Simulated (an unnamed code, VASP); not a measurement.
**Ru2C in VASP and in the unnamed code**

```
Ru C
1.0
     4.09452    0.00000    0.00000
    -2.04726    3.54596    0.00000
     0.00000    0.00000    2.64522
Ru C
2 1
Direct
  0.33333 0.66667 0.50000
  0.66667 0.33333 0.50000
  0.00000 0.00000 0.50000
```

Alike in both runs: functional PBE; k mesh 6 × 6 × 5; occupations gaussian, width 0.2 eV; no spin polarisation.

The unnamed code relaxed the structure, and its values are those at the end. VASP's run is a single point on that final structure, the one shown.

|  | VASP | unnamed code |
| --- | --- | --- |
| version | VASP 6.6.1 | unnamed code |
| potentials or method | VASP PAW PBE potentials, release 64 (Ru_pv, C) | scalar-relativistic, plane waves, PAW |
| plane-wave cutoff (eV) | 600 | 420 |
| valence electrons in the cell | 32 | 36 |

```csv
,VASP,unnamed code,unnamed code less VASP
gap on the k mesh at the Fermi level (eV),none,none,-
pressure (GPa),0.4,0.3,-0.18
```

A gap of «none» marks a metal or a gap that the smearing closes. VASP's potentials hold 32 valence electrons a cell and the unnamed code's 36, so a difference there can come from the potentials and not from the codes.

The k mesh is coarse, so the values compare programs but aren't converged.

Run times:

- unnamed code: 28 s of wall time on 1 thread of an Intel Xeon Platinum 8259CL (Skylake/Cascade Lake), started by `dft run input.yaml --threads 1 --pin off --max-ram 2560MiB --backend cpu --events-out ev --progress --plain --runs-dir out`.

Each run was timed once on a host shared with other jobs, which can slow it. The unnamed code's time covers its whole relaxation, of 12 steps. The unnamed code was a development build.
